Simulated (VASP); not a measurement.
The system is CsI.

```xyz
2
Lattice="-0.0975 3.8928 3.8928 3.8928 -0.0975 3.8928 3.7953 3.7953 0.0000" Properties=species:S:1:pos:R:3 pbc="T T T"
Cs    0.0000    0.0000    0.0000
I     3.7953    3.7953    3.8928
```

This cell differs from its parent crystal: shear xy strain -5.0%.

Base run:

```yaml
Program: VASP 6.6.1
Functional: r2SCAN
Potentials_or_basis: VASP PAW PBE potentials, release 64 (Cs_sv, I)
Cutoff: 550 eV
k_mesh: 6 × 6 × 6
Occupations: gaussian, width 0.01 eV
Spin: no spin polarisation
```

Its results: band gap on the k mesh 4.42 eV; pressure 0.0 GPa.

Question: The run is repeated on the same cell with these changes: functional from r2SCAN to PBE; cutoff from 550 eV to 500 eV; occupations from gaussian, width 0.01 eV to fermi-dirac, width 0.02 eV. What comes out?

Answer: Band gap on the k mesh 3.87 eV; pressure 0.3 GPa.

Caveats: spin-orbit coupling is left out, which moves the levels of the heavy elements; the PAW data sets were made with another functional, which shifts forces and pressure a little (at least some runs).

A k mesh can miss the band edges.

Wall-clock times with 2 atoms in the input: PBE single point, 1.7 min; r2SCAN single point, 8.6 min. They ran on one MPI rank of Intel Xeon 8259CL. Launch command: `mpirun -np 1 vasp_std > vasp.out`. The times give a sense of scale, and aren't a controlled comparison. The hosts were shared with other jobs.
